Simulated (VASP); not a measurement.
A run of VASP 6.6.1:

INCAR

```
SYSTEM = ZnS
PREC = Accurate
ENCUT = 500
EDIFF = 1E-6
ISMEAR = 0
SIGMA = 0.02
LREAL = .FALSE.
LASPH = .TRUE.
NELM = 120
ALGO = Normal
ISIF = 2
LWAVE = .FALSE.
LCHARG = .TRUE.
GGA = PE
LELF = .TRUE.
LVHAR = .TRUE.
NBANDS = 16
GGA_COMPAT = .FALSE.
```

Contents of KPOINTS:

```
regular mesh
0
G
  9 9 9
  0 0 0
```

File POSCAR:

```
ZnS
1.0
    3.8679403874      0.0000000000      0.0000000000
   -1.9339701937      3.3497346358      0.0000000000
    0.0000000000      2.2331564239      3.1347821807
Zn S
1 1
Direct
    0.0003200946      0.0006401892     -0.0009602838
    0.7496799054      0.4993598108      0.7509602838
```

Potentials or basis: VASP PAW PBE potentials, release 64 (Zn, S).

Run with:

```sh
$ cat potpaw_PBE.64/Zn/POTCAR potpaw_PBE.64/S/POTCAR > POTCAR
$ mpirun -np 1 vasp_std > vasp.out
```

Hardware: 1 thread of Intel(R) Xeon(R) Processor (Emerald Rapids), with other jobs on the host.

Q: How long does it take, and how much memory?

A: Run time: 35 s on 1 thread of Intel(R) Xeon(R) Processor (Emerald Rapids), with other jobs on the host, peak memory 0.19 GiB. Counts: scf iterations 12, k points 85.
